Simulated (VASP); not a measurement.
# CoSi2 (Imm2) in VASP: single point with PBE

Aim: the single point of CoSi2 with PBE.

Program: VASP 6.6.1. These are calculated values, not measurements. Logs are shortened: lines on timing, memory, paths and dates and some standing lists are left out, and cuts for length are marked.

## (1) The cell of the first run

The structure is orthorhombic, space group Imm2 (No. 44). The conventional cell has a = 3.787 Å, b = 3.787 Å, c = 5.356 Å, α = 90.00°, β = 90.00°, γ = 90.00°. Within 3.0 Å of Co (site symmetry mm2) lie 8 Si at 2.26 to 2.38 Å. Si (site symmetry mm2) has 4 Co at 2.32 Å and 6 Si at 2.58 to 2.78 Å within 3.1 Å. Within 3.0 Å of Si (site symmetry mm2) lie 4 Co at 2.26 to 2.38 Å and 6 Si at 2.58 to 2.78 Å.

## (2) Single point, PBE, collinear spin, zero start

The input, INCAR:

```
ALGO     = Normal         # electronic algorithm
EDIFF    = 1E-6           # SCF threshold, eV
ENCUT    = 600            # plane-wave cutoff, eV
GGA      = PE             # functional
GGA_COMPAT= F            
ISIF     = 2              # what is computed and relaxed
ISMEAR   = 0              # smearing method
ISPIN    = 2              # spin polarisation
LASPH    = T              # aspherical terms in the spheres
LCHARG   = T              # write CHGCAR
LELF     = T              # ELF
LMAXMIX  = 4              # l up to which the mixer works
LORBIT   = 11             # projections on sites
LREAL    = F              # projectors in reciprocal space
LVHAR    = T            
LWAVE    = F              # write WAVECAR
MAGMOM   = 0 0 0          # initial moments
NBANDS   = 20             # bands
NELM     = 200            # most SCF steps
PREC     = Accurate       # precision mode
SIGMA    = 0.05           # smearing width, eV
```

The input, KPOINTS:

```
k-points
0
Gamma
  12 12 12
```

The input, POSCAR:

```
CoSi2
1.0
    0.0000000000      2.6780000000      2.6780000000
    2.6780000000      0.0000000000      2.6780000000
    2.6780000000      2.6780000000      0.0000000000
Co Si
1 2
Direct
    0.0000000000      0.0000000000      0.0000000000
    0.2500000000      0.2500000000      0.2500000000
    0.7686706497      0.7686706497      0.7313293503
```

Potentials or basis: VASP PAW PBE potentials, release 64 (Co, Si).

The run is started by

```sh
cat potpaw_PBE.64/Co/POTCAR potpaw_PBE.64/Si/POTCAR > POTCAR
mpirun -np 1 vasp_std > vasp.out
```

OUTCAR:

```text
EDIFF = 1E-6
   ENCUT = 600
   GGA = PE
   ISIF = 2
   ISMEAR = 0
   ISPIN = 2
   LASPH = T
   LORBIT = 11
   LREAL = F
   NELM = 200
   PREC = Accurate

 ion  position               nearest neighbor table
   1  0.000  0.000  0.000-   3 2.26   3 2.26   2 2.32   2 2.32   2 2.32   2 2.32   3 2.38   3 2.38

   2  0.250  0.250  0.250-   1 2.32   1 2.32   1 2.32   1 2.32   3 2.58   3 2.68   3 2.68   3 2.68
                             3 2.68   3 2.78
   3  0.769  0.769  0.731-   1 2.26   1 2.26   1 2.38   1 2.38   2 2.58   2 2.68   2 2.68   2 2.68
                             2 2.68   2 2.78

  LATTYP: Found a face centered cubic cell.
 ALAT       =     5.3560000000

  Lattice vectors:

 A1 = (   0.0000000000,   2.6780000000,   2.6780000000)
 A2 = (   2.6780000000,   0.0000000000,   2.6780000000)
 A3 = (   2.6780000000,   2.6780000000,   0.0000000000)

Analysis of symmetry for initial positions (statically):
=====================================================================
 Subroutine PRICEL returns:
 Original cell was already a primitive cell.

 Routine SETGRP: Setting up the symmetry group for a
 face centered cubic supercell.

 Subroutine GETGRP returns: Found  4 space group operations
 (whereof  4 operations were pure point group operations)
 out of a pool of 48 trial point group operations.

The static configuration has the point symmetry C_2v.

Analysis of symmetry for dynamics (positions and initial velocities):
=====================================================================
 Subroutine PRICEL returns:
 Original cell was already a primitive cell.

 Routine SETGRP: Setting up the symmetry group for a
 face centered cubic supercell.

 Subroutine GETGRP returns: Found  4 space group operations
 (whereof  4 operations were pure point group operations)
 out of a pool of 48 trial point group operations.

The dynamic configuration has the point symmetry C_2v.

Analysis of structural, dynamic, and magnetic symmetry:
=====================================================================
 Subroutine PRICEL returns:
 Original cell was already a primitive cell.

 Routine SETGRP: Setting up the symmetry group for a
 face centered cubic supercell.

 Subroutine GETGRP returns: Found  4 space group operations
 (whereof  4 operations were pure point group operations)
 out of a pool of 48 trial point group operations.

The overall configuration has the point symmetry C_2v.

 Subroutine INISYM returns: Found  4 space group operations
 (whereof  4 operations are pure point group operations),
 and found     1 'primitive' translations

----------------------------------------------------------------------------------------

                                     Primitive cell

  volume of cell :      38.4115

  direct lattice vectors                    reciprocal lattice vectors
     0.000000000  2.678000000  2.678000000    -0.186706497  0.186706497  0.186706497
     2.678000000  0.000000000  2.678000000     0.186706497 -0.186706497  0.186706497
     2.678000000  2.678000000  0.000000000     0.186706497  0.186706497 -0.186706497

  length of vectors
     3.787263920  3.787263920  3.787263920     0.323385140  0.323385140  0.323385140

  position of ions in fractional coordinates (direct lattice)
     0.000000000  0.000000000  0.000000000
     0.250000000  0.250000000  0.250000000
     0.768670650  0.768670650  0.731329350

  ion indices of the primitive-cell ions
   primitive index   ion index
                 1           1
                 2           2
                 3           3

----------------------------------------------------------------------------------------

 KPOINTS: k-points

Automatic generation of k-mesh.
 Grid dimensions read from file:
 generate k-points for:   12   12   12

 Generating k-lattice:

  Cartesian coordinates                     Fractional coordinates (reciprocal lattice)
    -0.015558875  0.015558875  0.015558875     0.083333333  0.000000000  0.000000000
     0.015558875 -0.015558875  0.015558875     0.000000000  0.083333333  0.000000000
     0.015558875  0.015558875 -0.015558875     0.000000000  0.000000000  0.083333333

  Length of vectors
     0.026948762  0.026948762  0.026948762

  Shift w.r.t. Gamma in fractional coordinates (k-lattice)
     0.000000000  0.000000000  0.000000000

 Subroutine IBZKPT returns following result:
 ===========================================

 Found    280 irreducible k-points:

 Following reciprocal coordinates:
            Coordinates               Weight
  0.000000  0.000000  0.000000      1.000000
  0.083333  0.000000  0.000000      4.000000
  0.000000  0.000000  0.083333      4.000000
  0.166667  0.000000  0.000000      4.000000
  0.000000  0.000000  0.166667      4.000000
  0.250000  0.000000  0.000000      4.000000
[... 16 lines left out ...]
  0.083333  0.083333 -0.166667      4.000000
  0.333333  0.083333  0.000000      4.000000
 [... further k-points ...]
   k-points           NKPTS =    280   k-points in BZ     NKDIM =    280   number of bands    NBANDS=     20
   number of dos      NEDOS =    301   number of ions     NIONS =      3
   total plane-waves  NPLWV =  27000
   dimension x,y,z NGX =    30 NGY =   30 NGZ =   30
   dimension x,y,z NGXF=    60 NGYF=   60 NGZF=   60
   ions per type =               1   2
   NGX,Y,Z   is equivalent  to a cutoff of  13.17, 13.17, 13.17 a.u.
   NGXF,Y,Z  is equivalent  to a cutoff of  26.34, 26.34, 26.34 a.u.
 SYSTEM =  unknown system
   PREC   = accura    normal or accurate (medium, high low for compatibility)
   ISTART =      0    job   : 0-new  1-cont  2-samecut
   ICHARG =      2    charge: 1-file 2-atom 10-const
   ISPIN  =      2    spin polarized calculation?
   LNONCOLLINEAR =      F non collinear calculations
   LSORBIT =      F    spin-orbit coupling
   LASPH  =      T    aspherical Exc in radial PAW
   ENCUT  =  600.0 eV  44.10 Ry    6.64 a.u.   7.56  7.56  7.56*2*pi/ulx,y,z
   NELM   =    200;   NELMIN=  2; NELMDL= -5     # of ELM steps
   EDIFF  = 0.1E-05   stopping-criterion for ELM
   LREAL  =      F    real-space projection
   EDIFFG = 0.1E-04   stopping-criterion for IOM
   NSW    =      0    number of steps for IOM
   IBRION =     -1    ionic relax: 0-MD 1-quasi-New 2-CG
   NFREE  =      0    steps in history (QN), initial steepest desc. (CG)
   ISIF   =      2    stress and relaxation
   ISYM   =      2    0-nonsym 1-usesym 2-fastsym
   POTIM  = 0.5000    time-step for ionic-motion
   TEBEG  =    0.0;   TEEND  =   0.0 temperature during run
   PSTRESS=    0.0 pullay stress
   NELECT =      17.0000    total number of electrons
   NUPDOWN=      -1.0000    fix difference up-down
   EMIN   =  10.00;   EMAX   =-10.00  energy-range for DOS
   EFERMI =   0.00;   METHOD = LEGACY
   ISMEAR =     0;   SIGMA  =   0.05  broadening in eV -4-tet -1-fermi 0-gaus
   EFERMI_NEDOS =   21; number of points for ismear=-14 and -15
   IALGO  =     38    algorithm
   IMIX   =      4    mixing-type and parameters
     AMIX     =   0.40;   BMIX     =  1.00
     AMIX_MAG =   1.60;   BMIX_MAG =  1.00
  volume/ion in A,a.u.               =      12.80        86.40
  Fermi-wavevector in a.u.,A,eV,Ry     =   1.247586  2.357596 21.177078  1.556471
  Thomas-Fermi vector in A             =   2.381712
   LORBIT       =     11    0 simple, 1 ext, 2 COOP (PROOUT), +10 PAW based schemes
   GGA     = PE    functional components
   LHFCALC =     F    Hartree Fock is set to
   AEXX    =    0.0000 exact exchange contribution
   IVDW    =     0    specifies the selected vdW correction
   LEPSILON=     F    determine dielectric tensor
   LRPA    =     F    only Hartree local field effects (RPA)
 spin polarized calculation
 Gauss-broadening in eV      SIGMA  =   0.05
  energy-cutoff  :      600.00
  volume of cell :       38.41
 maximum number of plane-waves:      1303
   NGX = 15   NGY = 15   NGZ = 15

 number of electron      17.0000005 magnetization      -0.0000018

 number of electron      17.0000005 magnetization       0.0000007

 Free energy of the ion-electron system (eV)
  ---------------------------------------------------
  ext. energy  EPLUGINS =         0.00000000
  ---------------------------------------------------
  free energy    TOTEN  =       -19.25296022 eV

  energy without entropy =      -19.25160508  energy(sigma->0) =      -19.25228265

 E-fermi :  10.0865     XC(G=0): -11.7446

 val. band max:       10.0859954305   @ k =   0.0833   0.4167   0.2500
 cond. band min:      10.0902998955   @ k =   0.0000  -0.4167   0.0833
 fundamental gap:      0.0043044649
 Fermi energy:        10.0865332652

 spin component 1

 k-point     1 :       0.0000    0.0000    0.0000
  band No.  band energies     occupation
      1      -3.0403      1.00000
      2       5.9633      1.00000
      3       5.9834      1.00000
      4       6.0835      1.00000
      5       8.1773      1.00000
      6       8.1978      1.00000
[... 12 lines left out ...]
     19      20.6102      0.00000
     20      24.9897      0.00000

 k-point     2 :       0.0833    0.0000    0.0000
  band No.  band energies     occupation
      1      -2.9357      1.00000
      2       5.7731      1.00000
      3       6.0010      1.00000
      4       6.0551      1.00000
      5       8.1485      1.00000
      6       8.1711      1.00000
[... 12 lines left out ...]
     19      21.0800      0.00000
     20      25.3186      0.00000
[... 465 lines left out ...]
      3       6.2130      1.00000
      4       6.2692      1.00000
      5       7.7295      1.00000
      6       8.2258      1.00000
[... 12 lines left out ...]
     19      23.8902      0.00000
     20      27.2647      0.00000

 k-point    24 :       0.3333    0.0833    0.0000
  band No.  band energies     occupation
      1      -1.5726      1.00000
      2       3.3624      1.00000
      3       6.2472      1.00000
      4       6.2855      1.00000
      5       7.8113      1.00000
      6       8.2911      1.00000
[... 12 lines left out ...]
     19      25.4000      0.00000
     20      25.7976      0.00000

 [... further k-points ...]

 spin component 2

 k-point     1 :       0.0000    0.0000    0.0000
  band No.  band energies     occupation
      1      -3.0403      1.00000
      2       5.9633      1.00000
      3       5.9834      1.00000
      4       6.0835      1.00000
      5       8.1773      1.00000
      6       8.1978      1.00000
[... 12 lines left out ...]
     19      20.6102      0.00000
     20      24.9897      0.00000

 k-point     2 :       0.0833    0.0000    0.0000
  band No.  band energies     occupation
      1      -2.9357      1.00000
      2       5.7731      1.00000
      3       6.0010      1.00000
      4       6.0551      1.00000
      5       8.1485      1.00000
      6       8.1711      1.00000
[... 12 lines left out ...]
     19      21.0800      0.00000
     20      25.3186      0.00000
[... 465 lines left out ...]
      3       6.2130      1.00000
      4       6.2692      1.00000
      5       7.7295      1.00000
      6       8.2258      1.00000
[... 12 lines left out ...]
     19      23.8902      0.00000
     20      27.2647      0.00000

 k-point    24 :       0.3333    0.0833    0.0000
  band No.  band energies     occupation
      1      -1.5726      1.00000
      2       3.3624      1.00000
      3       6.2472      1.00000
      4       6.2855      1.00000
      5       7.8113      1.00000
      6       8.2911      1.00000
[... 12 lines left out ...]
     19      25.4000      0.00000
     20      25.7976      0.00000

 [... further k-points ...]
[... 5 lines left out ...]
  --------------------------------------------------------------------------------------
  -------------------------------------------------------------------------------------
  Total        0.1286880      0.1286880      0.2393486      0.8719887      0.0000000      0.0000000
  in kB        5.3676855      5.3676855      9.9834292     36.3713763      0.0000000      0.0000000
  external PRESSURE =       6.9062667 kB  Pullay stress =       0.0000000 kB

 VOLUME and BASIS-vectors are now :
 -----------------------------------------------------------------------------
  energy-cutoff  :      600.00
  volume of cell :       38.41
      direct lattice vectors                 reciprocal lattice vectors
     0.000000000  2.678000000  2.678000000    -0.186706497  0.186706497  0.186706497
     2.678000000  0.000000000  2.678000000     0.186706497 -0.186706497  0.186706497
     2.678000000  2.678000000  0.000000000     0.186706497  0.186706497 -0.186706497

 POSITION                                       TOTAL-FORCE (eV/Angst)
 -----------------------------------------------------------------------------------
      0.00000      0.00000      0.00000         0.000000      0.000000      0.583551
      1.33900      1.33900      1.33900        -0.000000     -0.000000      0.280110
      4.01700      4.01700      4.11700        -0.000000     -0.000000     -0.863661
 -----------------------------------------------------------------------------------
    total drift:                               -0.000001     -0.000001      0.000019

  FREE ENERGIE OF THE ION-ELECTRON SYSTEM (eV)
  ---------------------------------------------------
  free  energy   TOTEN  =       -19.2529602235 eV

  energy  without entropy=      -19.2516050836  energy(sigma->0) =      -19.25228265

 total charge

# of ion       s       p       d       tot
------------------------------------------
    1        0.542   0.720   7.598   8.860
    2        0.717   0.874   0.000   1.591
    3        0.718   0.875   0.000   1.594
--------------------------------------------------
tot          1.978   2.469   7.598  12.045

 magnetization (x)

# of ion       s       p       d       tot
------------------------------------------
    1        0.000   0.000   0.000   0.000
    2        0.000  -0.000   0.000  -0.000
    3       -0.000  -0.000   0.000  -0.000
--------------------------------------------------
tot          0.000  -0.000   0.000   0.000
```

Wall time 11 min (1 thread of Oxide Virtual Turin-like, shared host); peak memory 0.45 GiB.

Results:

```
Free energy                                           : -19.2530 eV
Pressure                                              : 0.7 GPa
Largest force                                         : 0.864 eV/Å
Net moment                                            : 0.00 μB per cell
Valence electrons inside the program's atomic spheres : Co 8.86; Si 1.59
```

Forces on the atoms (eV/Å):
```
Co   0.000  0.000  0.584
Si   0.000  0.000  0.280
Si   0.000  0.000 -0.864
```

Caveat: no moment was typed at the start, so none could form.
